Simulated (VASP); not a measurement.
# Mo (Im-3m) in VASP: notebook

The runs below take Mo through relaxation of cell and atoms, single point, with PBE.

All numbers are computed with VASP 6.6.1; they aren't measurements. Logs are shortened: lines on timing, memory, paths and dates and some standing lists are left out, and cuts for length are marked.

## 1. The cell of the first run

Symmetry: Im-3m, No. 229, cubic system. Conventional cell: a = 3.147 Å, b = 3.147 Å, c = 3.147 Å, α = 90.00°, β = 90.00°, γ = 90.00°. Mo (site symmetry m-3m) has 14 Mo at 2.73 to 3.15 Å within 3.6 Å.

## 2. Relaxation of cell and atoms, PBE, target pressure 45 GPa, at which the enthalpy is minimised

The input, INCAR:

```
  PREC = Accurate
  ENCUT = 600
  EDIFF = 1E-6
  ISMEAR = 0
  SIGMA = 0.1
  LREAL = F
  LASPH = T
  NELM = 60
  ALGO = Fast
  ISIF = 3
  LWAVE = F
  LCHARG = F
  GGA = PE
  IBRION = 2
  NSW = 80
  EDIFFG = -0.05
  PSTRESS = 450.0
```

The input, KPOINTS:

```
regular mesh
0
Gamma
  8 8 8
```

The input, POSCAR:

```
Mo
1.0
   -1.5734150000      1.5734150000      1.5734150000
    1.5734150000     -1.5734150000      1.5734150000
    1.5734150000      1.5734150000     -1.5734150000
Mo
1
Direct
    0.0000000000      0.0000000000      0.0000000000
```

Potentials or basis: VASP PAW PBE potentials, release 64 (Mo_sv).

Launch:

```sh
$ cat potpaw_PBE.64/Mo_sv/POTCAR > POTCAR
$ mpirun -np 1 vasp_std > vasp.out
```

OUTCAR:

```text
PREC = Accurate
   ENCUT = 600
   EDIFF = 1E-6
   ISMEAR = 0
   LREAL = F
   LASPH = T
   NELM = 60
   ISIF = 3
   GGA = PE
   IBRION = 2
   NSW = 80
   EDIFFG = -0.05
   PSTRESS = 450.0

 ion  position               nearest neighbor table
   1  0.000  0.000  0.000-

  LATTYP: Found a body centered cubic cell.
 ALAT       =     3.1468300000

  Lattice vectors:

 A1 = (  -1.5734150000,   1.5734150000,   1.5734150000)
 A2 = (   1.5734150000,  -1.5734150000,   1.5734150000)
 A3 = (   1.5734150000,   1.5734150000,  -1.5734150000)

Analysis of symmetry for initial positions (statically):
=====================================================================
 Subroutine PRICEL returns:
 Original cell was already a primitive cell.

 Routine SETGRP: Setting up the symmetry group for a
 body centered cubic supercell.

 Subroutine GETGRP returns: Found 48 space group operations
 (whereof 48 operations were pure point group operations)
 out of a pool of 48 trial point group operations.

The static configuration has the point symmetry O_h .

Analysis of symmetry for dynamics (positions and initial velocities):
=====================================================================
 Subroutine PRICEL returns:
 Original cell was already a primitive cell.

 Routine SETGRP: Setting up the symmetry group for a
 body centered cubic supercell.

 Subroutine GETGRP returns: Found 48 space group operations
 (whereof 48 operations were pure point group operations)
 out of a pool of 48 trial point group operations.

The dynamic configuration has the point symmetry O_h .

 Subroutine INISYM returns: Found 48 space group operations
 (whereof 48 operations are pure point group operations),
 and found     1 'primitive' translations

----------------------------------------------------------------------------------------

                                     Primitive cell

  volume of cell :      15.5808

  direct lattice vectors                    reciprocal lattice vectors
    -1.573415000  1.573415000  1.573415000     0.000000000  0.317780115  0.317780115
     1.573415000 -1.573415000  1.573415000     0.317780115  0.000000000  0.317780115
     1.573415000  1.573415000 -1.573415000     0.317780115  0.317780115  0.000000000

  length of vectors
     2.725234721  2.725234721  2.725234721     0.449408949  0.449408949  0.449408949

  position of ions in fractional coordinates (direct lattice)
     0.000000000  0.000000000  0.000000000

  ion indices of the primitive-cell ions
   primitive index   ion index
                 1           1

----------------------------------------------------------------------------------------

 KPOINTS: regular mesh

Automatic generation of k-mesh.
 Grid dimensions read from file:
 generate k-points for:    8    8    8

 Generating k-lattice:

  Cartesian coordinates                     Fractional coordinates (reciprocal lattice)
     0.000000000  0.039722514  0.039722514     0.125000000  0.000000000  0.000000000
     0.039722514  0.000000000  0.039722514     0.000000000  0.125000000  0.000000000
     0.039722514  0.039722514  0.000000000     0.000000000  0.000000000  0.125000000

  Length of vectors
     0.056176119  0.056176119  0.056176119

  Shift w.r.t. Gamma in fractional coordinates (k-lattice)
     0.000000000  0.000000000  0.000000000

 Subroutine IBZKPT returns following result:
 ===========================================

 Found     29 irreducible k-points:

 Following reciprocal coordinates:
            Coordinates               Weight
  0.000000  0.000000  0.000000      1.000000
  0.125000  0.000000  0.000000     12.000000
  0.250000  0.000000  0.000000     12.000000
  0.375000  0.000000  0.000000     12.000000
  0.500000  0.000000  0.000000      6.000000
  0.125000  0.125000  0.000000     24.000000
[... 16 lines left out ...]
 -0.250000  0.250000  0.250000      6.000000
 -0.375000  0.375000  0.250000     24.000000
 [... further k-points ...]
   k-points           NKPTS =     29   k-points in BZ     NKDIM =     29   number of bands    NBANDS=     11
   number of dos      NEDOS =    301   number of ions     NIONS =      1
   total plane-waves  NPLWV =  13824
   dimension x,y,z NGX =    24 NGY =   24 NGZ =   24
   dimension x,y,z NGXF=    48 NGYF=   48 NGZF=   48
   ions per type =               1
   NGX,Y,Z   is equivalent  to a cutoff of  14.64, 14.64, 14.64 a.u.
   NGXF,Y,Z  is equivalent  to a cutoff of  29.28, 29.28, 29.28 a.u.
 SYSTEM =  unknown system
   PREC   = accura    normal or accurate (medium, high low for compatibility)
   ISTART =      0    job   : 0-new  1-cont  2-samecut
   ICHARG =      2    charge: 1-file 2-atom 10-const
   ISPIN  =      1    spin polarized calculation?
   LNONCOLLINEAR =      F non collinear calculations
   LSORBIT =      F    spin-orbit coupling
   LASPH  =      T    aspherical Exc in radial PAW
   ENCUT  =  600.0 eV  44.10 Ry    6.64 a.u.   5.44  5.44  5.44*2*pi/ulx,y,z
   NELM   =     60;   NELMIN=  2; NELMDL= -5     # of ELM steps
   EDIFF  = 0.1E-05   stopping-criterion for ELM
   LREAL  =      F    real-space projection
   EDIFFG = -.5E-01   stopping-criterion for IOM
   NSW    =     80    number of steps for IOM
   IBRION =      2    ionic relax: 0-MD 1-quasi-New 2-CG
   NFREE  =      1    steps in history (QN), initial steepest desc. (CG)
   ISIF   =      3    stress and relaxation
   ISYM   =      2    0-nonsym 1-usesym 2-fastsym
   POTIM  = 0.5000    time-step for ionic-motion
   TEBEG  =    0.0;   TEEND  =   0.0 temperature during run
   PSTRESS=  450.0 pullay stress
   NELECT =      14.0000    total number of electrons
   NUPDOWN=      -1.0000    fix difference up-down
   EMIN   =  10.00;   EMAX   =-10.00  energy-range for DOS
   EFERMI =   0.00;   METHOD = LEGACY
   ISMEAR =     0;   SIGMA  =   0.10  broadening in eV -4-tet -1-fermi 0-gaus
   EFERMI_NEDOS =   21; number of points for ismear=-14 and -15
   IALGO  =     68    algorithm
   IMIX   =      4    mixing-type and parameters
     AMIX     =   0.40;   BMIX     =  1.00
     AMIX_MAG =   1.60;   BMIX_MAG =  1.00
  volume/ion in A,a.u.               =      15.58       105.14
  Fermi-wavevector in a.u.,A,eV,Ry     =   1.579747  2.985289 33.954710  2.495601
  Thomas-Fermi vector in A             =   2.680079
   LORBIT       =      0    0 simple, 1 ext, 2 COOP (PROOUT), +10 PAW based schemes
   GGA     = PE    functional components
   LHFCALC =     F    Hartree Fock is set to
   AEXX    =    0.0000 exact exchange contribution
   IVDW    =     0    specifies the selected vdW correction
   LEPSILON=     F    determine dielectric tensor
   LRPA    =     F    only Hartree local field effects (RPA)
 conjugate gradient relaxation of ions
 non-spin polarized calculation
 RMM-DIIS sequential band-by-band and
 Gauss-broadening in eV      SIGMA  =   0.10
  energy-cutoff  :      600.00
  volume of cell :       15.58
 maximum number of plane-waves:       532
 NGX is ok and might be reduce to    24

--------------------------------------- Ionic step        1  -------------------------------------------

 number of electron      14.0000002 magnetization

 Free energy of the ion-electron system (eV)
  ---------------------------------------------------
  ext. energy  EPLUGINS =         0.00000000
  ---------------------------------------------------
  free energy    TOTEN  =       -10.91138208 eV

  energy without entropy =      -10.90692383  energy(sigma->0) =      -10.90915295

------------------------ aborting loop because EDIFF is reached ----------------------------------------

  FORCE on cell =-STRESS in cart. coord.  units (eV):
  Direction    XX          YY          ZZ          XY          YZ          ZX
  --------------------------------------------------------------------------------------
  -------------------------------------------------------------------------------------
  Total        0.4504848      0.4504848      0.4504848      0.0000000      0.0000000     -0.0000000
  in kB       46.3234494     46.3234494     46.3234494      0.0000000      0.0000000     -0.0000000
  external PRESSURE =    -403.6765506 kB  Pullay stress =     450.0000000 kB

 VOLUME and BASIS-vectors are now :
 -----------------------------------------------------------------------------
  energy-cutoff  :      600.00
  volume of cell :       15.58
      direct lattice vectors                 reciprocal lattice vectors
    -1.573415000  1.573415000  1.573415000     0.000000000  0.317780115  0.317780115
     1.573415000 -1.573415000  1.573415000     0.317780115  0.000000000  0.317780115
     1.573415000  1.573415000 -1.573415000     0.317780115  0.317780115  0.000000000
[... 118 lines left out ...]
  FREE ENERGIE OF THE ION-ELECTRON SYSTEM (eV)
  ---------------------------------------------------
  free  energy   TOTEN  =       -10.7034309213 eV

  energy  without entropy=      -10.6961854849  energy(sigma->0) =      -10.69980820

  enthalpy is  TOTEN    =        -6.7711795285 eV   P V=        3.9322513928

--------------------------------------- Ionic step        5  -------------------------------------------

 number of electron      14.0000002 magnetization

 Free energy of the ion-electron system (eV)
  ---------------------------------------------------
  ext. energy  EPLUGINS =         0.00000000
  ---------------------------------------------------
  free energy    TOTEN  =       -10.66307946 eV

  energy without entropy =      -10.65549132  energy(sigma->0) =      -10.65928539

 E-fermi :  14.6086     XC(G=0): -14.0837

 val. band max:       14.5950780949   @ k =   0.3750   0.1250   0.0000
 cond. band min:      14.6740767511   @ k =  -0.2500   0.3750   0.1250
 fundamental gap:      0.0789986562
 Fermi energy:        14.6086278331

 k-point     1 :       0.0000    0.0000    0.0000
  band No.  band energies     occupation
      1     -46.6780      2.00000
      2     -19.6034      2.00000
      3     -19.6034      2.00000
      4     -19.6034      2.00000
      5       7.0602      2.00000
      6      13.0292      2.00000
      7      13.0292      2.00000
      8      13.0292      2.00000
      9      16.5293      0.00000
     10      16.5293      0.00000
     11      29.6219      0.00000

 k-point     2 :       0.1250    0.0000    0.0000
  band No.  band energies     occupation
      1     -46.6172      2.00000
      2     -19.9249      2.00000
      3     -19.7005      2.00000
      4     -19.6069      2.00000
      5       7.8102      2.00000
      6      12.5893      2.00000
      7      12.9202      2.00000
      8      13.7838      2.00000
      9      15.9868      0.00000
     10      16.5437      0.00000
     11      30.1702      0.00000
[... 295 lines left out ...]
 k-point    24 :      -0.3750    0.3750    0.2500
  band No.  band energies     occupation
      1     -46.1592      2.00000
      2     -21.1126      2.00000
      3     -20.5247      2.00000
      4     -20.3487      2.00000
      5      10.0100      2.00000
      6      10.8170      2.00000
      7      13.8945      2.00000
      8      14.8755      0.00016
      9      18.0311      0.00000
     10      20.6127      0.00000
     11      30.0491      0.00000

 [... further k-points ...]

------------------------ aborting loop because EDIFF is reached ----------------------------------------

  FORCE on cell =-STRESS in cart. coord.  units (eV):
  Direction    XX          YY          ZZ          XY          YZ          ZX
  --------------------------------------------------------------------------------------
  -------------------------------------------------------------------------------------
  Total        3.8854830      3.8854830      3.8854830     -0.0000000     -0.0000000      0.0000000
  in kB      449.5071198    449.5071198    449.5071198     -0.0000000     -0.0000000      0.0000000
  external PRESSURE =      -0.4928802 kB  Pullay stress =     450.0000000 kB

 VOLUME and BASIS-vectors are now :
 -----------------------------------------------------------------------------
  energy-cutoff  :      600.00
  volume of cell :       13.85
      direct lattice vectors                 reciprocal lattice vectors
    -1.512816820  1.512816820  1.512816820     0.000000000  0.330509281  0.330509281
     1.512816820 -1.512816820  1.512816820     0.330509281  0.000000000  0.330509281
     1.512816820  1.512816820 -1.512816820     0.330509281  0.330509281  0.000000000

 POSITION                                       TOTAL-FORCE (eV/Angst)
 -----------------------------------------------------------------------------------
      0.00000      0.00000      0.00000         0.000000      0.000000      0.000000
 -----------------------------------------------------------------------------------
    total drift:                                0.000000      0.000000      0.000000

  FREE ENERGIE OF THE ION-ELECTRON SYSTEM (eV)
  ---------------------------------------------------
  free  energy   TOTEN  =       -10.6630794632 eV

  energy  without entropy=      -10.6554913236  energy(sigma->0) =      -10.65928539

  enthalpy is  TOTEN    =        -6.7733360301 eV   P V=        3.8897434331

 reached required accuracy - stopping structural energy minimisation
```

Wall time 14 s (1 thread of Intel Xeon 6975P-C (Granite Rapids), shared host); peak memory 0.16 GiB.

Results:

| Property | Result |
| --- | --- |
| Free energy | -10.6631 eV |
| Relaxed volume | 13.85 Å³/atom |
| Relaxed cell | a = 2.620 Å, b = 2.620 Å, c = 2.620 Å, α = 109.47°, β = 109.47°, γ = 109.47° |
| Space group after relaxing (to 0.1 Å) | Im-3m (No. 229) |
| Energy change on relaxing (the run minimises the enthalpy) | +248.3 meV/atom |
| Ionic steps | 5 |
| Pressure after relaxing | 45.0 GPa |
| Band gap on the k mesh | zero (bands 7 and 8 overlap by 6.34 eV) |

Step by step:
```
step  energy change (eV)  largest force (eV/Å)  pressure (GPa)  volume (Å³)
   1              0.0000                0.0000            4.63        15.58
   2              8.2945                0.0000          610.10         8.30
   3              0.1570                0.0000           34.35        14.22
   4              0.2080                0.0000           40.51        14.00
   5              0.2483                0.0000           44.95        13.85
```

Final structure:
```yaml
crystal:
  lattice:
    - [-1.51282, 1.51282, 1.51282]
    - [1.51282, -1.51282, 1.51282]
    - [1.51282, 1.51282, -1.51282]
  atoms:
    - { symbol: Mo, position: [0.00000, 0.00000, 0.00000] }
```

Levels at points of the mesh, in eV from the Fermi level:
```tsv
k point	band 4	band 5	band 6	band 7	band 8	band 9	band 10	band 11
(0.00, 0.00, 0.00)	-34.21	-7.55	-1.58	-1.58	-1.58	1.92	1.92	15.01
(0.50, 0.00, 0.00)	-34.24	-6.06	-3.99	2.04	2.22	2.77	5.70	12.22
(0.50, 0.50, 0.50)	-35.59	-6.41	-6.41	4.76	4.76	4.76	10.12	10.12
```

Caveat: the cell is relaxed towards a set pressure, so the run minimises the enthalpy, not the energy.

## 3. Relaxation of cell and atoms, PBE, target pressure 45 GPa, at which the enthalpy is minimised

This run uses another cell than the first one, of 13.82 Å³/atom.

The input, INCAR:

```
  ALGO = Normal
  EDIFF = 1E-6
  EDIFFG = -0.05
  ENCUT = 600
  GGA = PE
  IBRION = 2
  ISIF = 3
  ISMEAR = 0
  LASPH = T
  LCHARG = F
  LREAL = F
  LWAVE = F
  NELM = 80
  NSW = 80
  PREC = Accurate
  PSTRESS = 450.0
  SIGMA = 0.1
```

The input, KPOINTS:

```
k-points
0
Gamma
  10 10 10
```

The input, POSCAR:

```
Mo
1.0
   -1.5118434371      1.5118434371      1.5118434371
    1.5118434371     -1.5118434371      1.5118434371
    1.5118434371      1.5118434371     -1.5118434371
Mo
1
Direct
    0.0000000000      0.0000000000      0.0000000000
```

Potentials or basis: VASP PAW PBE potentials, release 64 (Mo_sv).

Launch:

```sh
$ cat potpaw_PBE.64/Mo_sv/POTCAR > POTCAR
$ mpirun -np 1 vasp_std > vasp.out
```

Wall time 5.2 s (1 thread of Intel Xeon 6975P-C (Granite Rapids), shared host); peak memory 0.14 GiB.

The run converged. Its results:

| Property | Result |
| --- | --- |
| Free energy | -10.6724 eV |
| Pressure after relaxing | 45.1 GPa |
| Band gap on the k mesh | zero (bands 7 and 8 overlap by 6.36 eV) |

Final structure:
```
Mo
1.0
    -1.51184    1.51184    1.51184
     1.51184   -1.51184    1.51184
     1.51184    1.51184   -1.51184
Mo
1
Direct
  0.00000 0.00000 0.00000
```

Levels at points of the mesh, in eV from the Fermi level:
| k point | band 5 | band 6 | band 7 | band 8 | band 9 | band 10 |
| --- | --- | --- | --- | --- | --- | --- |
| (0.00, 0.00, 0.00) | -7.73 | -1.76 | -1.76 | -1.76 | 1.75 | 1.75 |
| (0.50, 0.00, 0.00) | -6.25 | -4.18 | 1.86 | 2.05 | 2.60 | 5.54 |
| (0.50, 0.50, 0.50) | -6.61 | -6.61 | 4.60 | 4.60 | 4.60 | 9.96 |

Caveat: the cell is relaxed towards a set pressure, so the run minimises the enthalpy, not the energy.

## 4. Single point, PBE

This run uses another cell than the first one, of 13.84 Å³/atom.

The input, INCAR:

```
SYSTEM = Mo
ALGO     = Fast           ! electronic algorithm
EDIFF    = 1E-7           ! SCF threshold, eV
ENCUT    = 520            ! plane-wave cutoff, eV
GGA      = PE             ! functional
ISIF     = 2              ! what is computed and relaxed
ISMEAR   = -1             ! smearing method
LASPH    = .True.         ! aspherical terms in the spheres
LCHARG   = .False.        ! write CHGCAR
LREAL    = .False.        ! projectors in reciprocal space
LWAVE    = .False.        ! write WAVECAR
NBANDS   = 13             ! bands
NELM     = 80             ! most SCF steps
PREC     = Accurate       ! precision mode
SIGMA    = 0.1            ! smearing width, eV
```

The input, KPOINTS:

```
k-points
0
Gamma
  20 20 20
  0 0 0
```

The input, POSCAR:

```
Mo
1.0
   -1.5124887315      1.5124887315      1.5124887315
    1.5124887315     -1.5124887315      1.5124887315
    1.5124887315      1.5124887315     -1.5124887315
Mo
1
Direct
    0.0000000000      0.0000000000      0.0000000000
```

Launch:

```sh
$ cat potpaw_PBE.64/Mo_sv/POTCAR > POTCAR
$ mpirun -np 1 vasp_std > vasp.out
```

It took 21 s on 1 thread of Intel Xeon 6975P-C (Granite Rapids), shared host; peak memory 0.16 GiB.

The run converged. Its results:

```yaml
Free_energy: -10.6926 eV
Pressure: 45.9 GPa
Band_gap_on_the_k_mesh: zero (bands 7 and 8 overlap by 6.35 eV)
```

Levels at points of the mesh, in eV from the Fermi level:
```
           k point  band 4  band 5  band 6  band 7  band 8  band 9  band 10  band 11
(0.00, 0.00, 0.00)  -34.30   -7.63   -1.66   -1.66   -1.66    1.84     1.84    14.94
(0.50, 0.00, 0.00)  -34.32   -6.14   -4.07    1.95    2.15    2.69     5.62    12.14
(0.50, 0.50, 0.50)  -35.68   -6.50   -6.50    4.68    4.68    4.68    10.05    10.05
```

Caveat: the cell stands under pressure.

## 5. Single point, PBE

This run uses another cell than the first one, of 13.84 Å³/atom.

The input, INCAR:

```
  PREC = Accurate
  ENCUT = 520
  EDIFF = 1E-6
  ISMEAR = -1
  SIGMA = 0.1
  LREAL = False
  LASPH = True
  NELM = 100
  ALGO = Normal
  ISIF = 2
  LWAVE = False
  LCHARG = False
  GGA = PE
  NBANDS = 13
```

The input, KPOINTS:

```
regular mesh
0
Gamma
  20 20 20
```

POSCAR is that of step 4.

Launch:

```sh
$ cat potpaw_PBE.64/Mo_sv/POTCAR > POTCAR
$ mpirun -np 1 vasp_std > vasp.out
```

Wall time 15 s (1 thread of Intel Xeon 6975P-C (Granite Rapids), shared host); peak memory 0.16 GiB.

Results (log left out):

| Item | Value |
| --- | --- |
| Free energy | -10.6926 eV |
| Pressure | 45.9 GPa |
| Band gap on the k mesh | zero (bands 7 and 8 overlap by 6.35 eV) |

Levels at points of the mesh, in eV from the Fermi level:
| k point | band 4 | band 5 | band 6 | band 7 | band 8 | band 9 | band 10 | band 11 |
| --- | --- | --- | --- | --- | --- | --- | --- | --- |
| (0.00, 0.00, 0.00) | -34.30 | -7.63 | -1.66 | -1.66 | -1.66 | 1.84 | 1.84 | 14.94 |
| (0.50, 0.00, 0.00) | -34.32 | -6.14 | -4.07 | 1.95 | 2.15 | 2.69 | 5.62 | 12.14 |
| (0.50, 0.50, 0.50) | -35.68 | -6.50 | -6.50 | 4.68 | 4.68 | 4.68 | 10.05 | 10.05 |

Caveat: the cell stands under pressure.

## 6. Overview

| task | cell | k mesh | cutoff (eV) | smearing | gap on the mesh (eV) | pressure (GPa) |
| --- | --- | --- | --- | --- | --- | --- |
| relaxation of cell and atoms | relaxed to 45 GPa from a = 2.725 Å, angles 109.5°, 1 atom | 8 × 8 × 8 | 600 | gaussian 0.1 eV | none | 45.0 |
| relaxation of cell and atoms | relaxed to 45 GPa from a = 2.619 Å, angles 109.5°, 1 atom | 10 × 10 × 10 | 600 | gaussian 0.1 eV | none | 45.1 |
| single point | a = 2.620 Å, angles 109.5°, 1 atom | 20 × 20 × 20 | 520 | fermi-dirac 0.1 eV | none | 45.9 |

Alike in all rows: level PBE; potentials or basis VASP PAW PBE potentials, release 64 (Mo_sv); no spin polarisation.

Caveats: the cell is relaxed towards a set pressure, so the run minimises the enthalpy, not the energy (at least some runs); the cell stands under pressure (at least some runs).

Absolute energies hang on the potentials; compare differences alone.

The gap in the log of VASP goes by the Fermi energy; the results here count the filled bands.